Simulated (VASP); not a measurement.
A run of VASP 6.6.1 is set up as follows.

Contents of INCAR:

```
PREC = Accurate
ENCUT = 520
EDIFF = 1E-6
ISMEAR = -1
SIGMA = 0.01
LREAL = F
LASPH = T
NELM = 80
ALGO = Normal
ISIF = 2
LWAVE = F
LCHARG = T
GGA = B5
ALDAX = 1.0
AGGAX = 1.0
AGGAC = 1.0
ALDAC = 0.0
LELF = T
LVHAR = T
NBANDS = 8
```

Contents of KPOINTS:

```
Automatic mesh
0
Gamma
  1 1 1
```

File POSCAR:

```
H
1.0
   12.0000000000      0.0000000000      0.0000000000
    0.0000000000     12.3000000000      0.0000000000
    0.0000000000      0.0000000000     12.6000000000
H
2
Direct
    0.5000000000      0.5000000000      0.4704098782
    0.5000000000      0.5000000000      0.5295901218
```

Potentials or basis: VASP PAW PBE potentials, release 64 (H).

The run is started by

```console
$ cat potpaw_PBE.64/H/POTCAR > POTCAR
$ mpirun -np 1 vasp_gam > vasp.out
```

What does it give for the gap between the frontier levels?

10.27 eV.

Estimate the largest force.

0.010 eV/Å.

Forces on the atoms (eV/Å):
```
H    0.000  0.000  0.010
H    0.000  0.000 -0.010
```

Caveat: the PAW data sets were made with another functional, which shifts forces and pressure a little.

Cost: the BLYP single point behind this (2 atoms in its input) took 3.9 min of wall time on one MPI rank of Intel Xeon 6975P-C. The host was shared with other jobs, which can slow a run.
